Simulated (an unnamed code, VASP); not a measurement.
# Ge2Pt3: VASP beside the unnamed code

```
Ge Pt
1.0
     3.47787    0.00000   -0.00086
     0.00000    7.58363    0.00000
    -1.73089    0.00000    6.06098
Ge Pt
4 6
Cartesian
  1.7389 0.0000 -0.0004
  1.7389 3.7918 -0.0004
  1.7425 1.8959 3.1065
  0.0045 5.6877 2.9536
  1.7442 1.8959 5.6505
  0.0028 5.6877 0.4097
  0.0033 0.4426 1.9449
  1.7437 7.1410 4.1152
  1.7437 4.2344 4.1152
  0.0033 3.3492 1.9449
```

Alike in both runs: functional PBEsol; k mesh 10 × 6 × 6; occupations gaussian, width 0.1 eV; no spin polarisation.

The unnamed code relaxed the structure, and its values are those at the end. VASP's run is a single point on that final structure, the one shown.

|  | VASP | unnamed code |
| --- | --- | --- |
| version | VASP 6.6.1 | unnamed code |
| potentials or method | VASP PAW PBE potentials, release 64 (Ge_d, Pt) | scalar-relativistic, plane waves, PAW |
| plane-wave cutoff (eV) | 500 | 420 |
| valence electrons in the cell | 116 | 164 |

|  | VASP | unnamed code | unnamed code less VASP |
| --- | --- | --- | --- |
| gap on the k mesh at the Fermi level (eV) | none | none | - |
| pressure (GPa) | 0.0 | 0.0 | 0.00 |

VASP's potentials were made for PBE, not for PBEsol. A gap of «none» marks a metal or a gap that the smearing closes. The functional is the same, so the differences come from potentials, cutoffs and numerics. VASP's potentials hold 116 valence electrons a cell and the unnamed code's 164, so a difference there can come from the potentials and not from the codes.

Spin-orbit coupling is off throughout.

Cost of the runs:

|  | VASP | unnamed code |
| --- | --- | --- |
| wall time | not given | 13 min |
| run on | 1 core | 2 threads |
| processor | virtual AMD Turin | Arm Neoverse N1 |
| launch command | `mpirun -np 1 vasp_std > vasp.out` | `dft run input.yaml --threads 2 --pin off --max-ram 5120MiB --backend cpu --events-out ev --progress --plain --runs-dir out` |

Each run was timed once on a shared host, so it is rough. The unnamed code's time covers its whole relaxation, of 6 steps. The unnamed code was a development build.
